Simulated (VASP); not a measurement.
Set up this calculation in VASP 6.6.1, as the native input.

* Task: single point
* Functional: LDA
* Potentials or basis: VASP PAW LDA potentials, release 64 (Ti_sv)
* Cutoff: 520 eV
* k mesh: 12 × 12 × 14
* Occupations: gaussian, width 0.15 eV
* Spin: no spin polarisation
* Dipole correction: no
* Further INCAR settings: ALGO = Fast; EDIFF = 1e-06; NBANDS = 25

The structure of Ti lies in POSCAR:

```
Ti
1.0
    4.5253908494      0.0000000000      0.0000000000
   -2.2626954247      3.9191034376      0.0000000000
    0.0000000000      0.0000000000      2.8167056119
Ti
3
Direct
   -0.0255530255     -0.0511060510      0.0000000000
    0.3461098461      0.6922196921      0.5000000000
    0.6794431794      0.3588863588      0.5000000000
```

This cell differs from its parent crystal: atoms displaced along a vibrational mode, the cell strained.

The input as run:

INCAR

```
SYSTEM = Ti
PREC = Accurate ; ENCUT = 520
EDIFF = 1E-6 ; ISMEAR = 0
SIGMA = 0.15 ; LREAL = .FALSE.
LASPH = .TRUE. ; NELM = 100
ALGO = Fast ; ISIF = 2
LWAVE = .FALSE. ; LCHARG = .FALSE.
NBANDS = 25
```

KPOINTS

```
regular mesh
0
G
  12 12 14
  0 0 0
```

Potentials or basis: VASP PAW LDA potentials, release 64 (Ti_sv).

Launch:

```bash
$ cat potpaw_LDA.64/Ti_sv/POTCAR > POTCAR
$ mpirun -np 1 vasp_std > vasp.out
```

It gave:

| Property | Result |
| --- | --- |
| Pressure | -3.8 GPa |
| Largest force | 1.319 eV/Å |
| Band gap on the k mesh | zero (bands 18 and 19 overlap by 0.47 eV) |

Caveat: the cell differs from its parent crystal (atoms displaced along a vibrational mode, the cell strained); the cell stands under tension; forces of over 1 eV/Å act on the atoms, so gaps and moduli don't describe the material at rest.

Run time: 9.6 min on 1 thread of Intel(R) Xeon(R) 6975P-C (Granite Rapids) (shared host), peak memory 0.4 GiB.
